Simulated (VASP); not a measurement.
NiO:

```
CELL_PARAMETERS angstrom
0.00000 2.09503 2.09503
2.09503 0.00000 2.09503
2.09503 2.09503 0.00000
ATOMIC_POSITIONS crystal
Ni 0.00000 0.00000 0.00000
O 0.50000 0.50000 0.50000
```

Base run:

* Program: VASP 6.6.1
* Functional: r2SCAN
* Potentials or basis: VASP PAW PBE potentials, release 64 (Ni, O)
* Cutoff: 520 eV
* k mesh: 19 × 19 × 19
* Occupations: fermi-dirac, width 0.05 eV
* Spin: collinear spin, ferromagnetic start
* Starting moments: [2.0, 0.0] μB

Its results: pressure -0.1 GPa; net moment 2.00 μB per cell; site moments Ni +1.69; O +0.28 μB.

Problem. The run is repeated on the same cell with these changes: functional from r2SCAN to PBE; further incar settings from ALGO = Normal; EDIFF = 1e-08; NBANDS = 19 to ALGO = Normal; EDIFF = 1e-06; NBANDS = 19. What comes out?

Solution. Pressure 2.7 GPa; net moment 1.72 μB per cell; site moments Ni +1.42; O +0.26 μB.

Caveats: a cell with one magnetic atom can't hold antiferromagnetic order, which such compounds often take; the PAW data sets were made with another functional, which shifts forces and pressure a little (at least some runs).

Time and hardware: of two timed runs behind this (inputs of 2 atoms), the shorter needed 96 s of wall time and the longer 3.6 min, on one MPI rank of Intel Xeon 6975P-C (Granite Rapids) or Intel Xeon Platinum 8488C (Sapphire Rapids). For example: PBE single point, 96 s. Launch command: `mpirun -np 1 vasp_std > vasp.out`. The hosts were shared with other jobs.
